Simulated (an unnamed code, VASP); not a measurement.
Two plane-wave programs on BiPt

```xyz
4
Lattice="4.2860 0.0000 0.0000 -2.1430 3.7118 0.0000 0.0000 0.0000 5.4532" Properties=species:S:1:pos:R:3 pbc="T T T"
Bi    0.0000    2.4745    1.3633
Bi    2.1430    1.2373    4.0899
Pt    0.0000    0.0000    0.0000
Pt    0.0000    0.0000    2.7266
```

Change from the starting cell: volume scaled by 0.98, PAW files.

Alike in both runs: task electric field gradients; functional LDA; k mesh 9 × 9 × 6; occupations fermi-dirac, width 0.05 eV; no spin polarisation.

|  | VASP | unnamed code |
| --- | --- | --- |
| version | VASP 6.6.1 | unnamed code |
| potentials or method | VASP PAW LDA potentials, release 64 (Bi_d, Pt_sv_GW) | PAW with the unnamed code's default frozen-core files, scalar-relativistic |
| plane-wave cutoff (eV) | 430 | 420 |
| valence electrons in the cell | 66 | 66 |

```csv
,VASP,unnamed code,unnamed code less VASP
size of Vzz on the site where it differs most (V/Å²),176.7,114.6,-62.09
```

LDA's correlation is that of Perdew and Zunger in VASP and of Perdew and Wang (1992) in the unnamed code.

Neither program's run includes spin-orbit coupling.

Time and hardware:

- unnamed code: 11 s of wall time on 1 thread of an Arm Neoverse V2, started by `dft run input.yaml --threads 1 --pin off --max-ram 4096MiB --backend cpu --events-out ev --progress --plain --runs-dir out`.

Each run was timed once on a shared host, so it is rough. A time includes anything else that the run computed. The unnamed code was a development build.
